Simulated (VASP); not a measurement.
Set up this calculation in VASP 6.6.1, as the native input.

* Task: single point
* Functional: LDA
* Potentials or basis: VASP PAW LDA potentials, release 64 (Sb, Mg)
* Cutoff: 600 eV
* k mesh: 7 × 7 × 4
* Occupations: fermi-dirac, width 0.05 eV
* Spin: no spin polarisation
* Dipole correction: no
* Further INCAR settings: ALGO = Normal; EDIFF = 1e-06; NBANDS = 16

The structure of Mg3Sb2 lies in POSCAR:

```
Mg3Sb2
1.0
    4.5820000000      0.0000000000      0.0000000000
   -2.2910000000      3.9681284001      0.0000000000
    0.0000000000      0.0000000000      7.2440000000
Sb Mg
2 3
Direct
    0.6666666667      0.3333333333      0.7650000000
    0.3333333333      0.6666666667      0.2350000000
    0.0000000000      0.0000000000      0.0000000000
    0.6666666667      0.3333333333      0.3700000000
    0.3333333333      0.6666666667      0.6300000000
```

These files were run (other wordings do the same):

INCAR

```
SYSTEM = Mg3Sb2
PREC = Accurate ; ENCUT = 600
EDIFF = 1E-6 ; ISMEAR = -1
SIGMA = 0.05 ; LREAL = .FALSE.
LASPH = .TRUE. ; NELM = 120
ALGO = Normal ; ISIF = 2
LWAVE = .FALSE. ; LCHARG = .FALSE.
GGA = CA ; NBANDS = 16
GGA_COMPAT = .FALSE.
```

KPOINTS

```
Automatic mesh
0
G
  7 7 4
  0 0 0
```

Potentials or basis: VASP PAW LDA potentials, release 64 (Sb, Mg).

Command:

```console
$ cat potpaw_LDA.64/Sb/POTCAR potpaw_LDA.64/Mg/POTCAR > POTCAR
$ mpirun -np 1 vasp_std > vasp.out
```

It gave:

| Item | Value |
| --- | --- |
| Pressure | -2.0 GPa |
| Largest force | 0.373 eV/Å |
| Band gap on the k mesh | 0.29 eV (least direct gap 1.05 eV) |

Caveat: semilocal functionals underestimate gaps, and a narrow one can read as zero; spin-orbit coupling is left out, which moves the levels of the heavy elements.

Run time: 51 s on 1 thread of Intel(R) Xeon(R) Platinum 8259CL CPU @ 2.50GHz (Skylake/Cascade Lake), with other jobs on the host, peak memory 0.27 GiB.
